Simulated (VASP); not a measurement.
A run of VASP 6.6.1 is set up as follows.

File INCAR:

```
SYSTEM = VClO
  PREC = Accurate
  ENCUT = 600
  EDIFF = 1E-6
  ISMEAR = 0
  SIGMA = 0.05
  LREAL = .FALSE.
  LASPH = .TRUE.
  NELM = 200
  ALGO = Normal
  ISIF = 2
  LWAVE = .FALSE.
  LCHARG = .FALSE.
  ISPIN = 2
  MAGMOM = 1.64 -1.65 0 0 0.01 0.01
  LORBIT = 11
  LMAXMIX = 4
  LDAU = .TRUE.
  LDAUTYPE = 1
  LDAUL = 2 -1 -1
  LDAUU = 5 0 0
  LDAUJ = 0.7 0 0
  LDAUPRINT = 1
  GGA = CA
  NBANDS = 39
  GGA_COMPAT = .FALSE.
```

KPOINTS

```
regular mesh
0
G
  6 5 3
  0 0 0
```

POSCAR

```
VClO
1.0
    3.2999995500      0.0000000000      0.0000000000
    0.0000000000      3.7799994900      0.0000000000
    0.0000000000      0.0000000000      7.9099989300
V Cl O
2 2 2
Direct
    0.0000000000      0.5000000000      0.1148000000
    0.5000000000      0.0000000000      0.8852000000
    0.5000000000      0.5000000000      0.3279000000
    0.0000000000      0.0000000000      0.6721000000
    0.5000000000      0.5000000000      0.9542000000
    0.0000000000      0.0000000000      0.0458000000
```

Potentials or basis: VASP PAW LDA potentials, release 64 (V_sv, Cl, O).

The run is started by

```sh
$ cat potpaw_LDA.64/V_sv/POTCAR potpaw_LDA.64/Cl/POTCAR potpaw_LDA.64/O/POTCAR > POTCAR
$ mpirun -np 1 vasp_std > vasp.out
```

(1) Predict the pressure.

(2) Predict the net moment.

Results:

(1) 0.7 GPa.

(2) 0.00 μB per cell.

Run time: the LDA+U single point behind this (6 atoms in its input) took 3 min (wall time) on one MPI rank of Intel Xeon 8481C. The host was shared with other jobs.
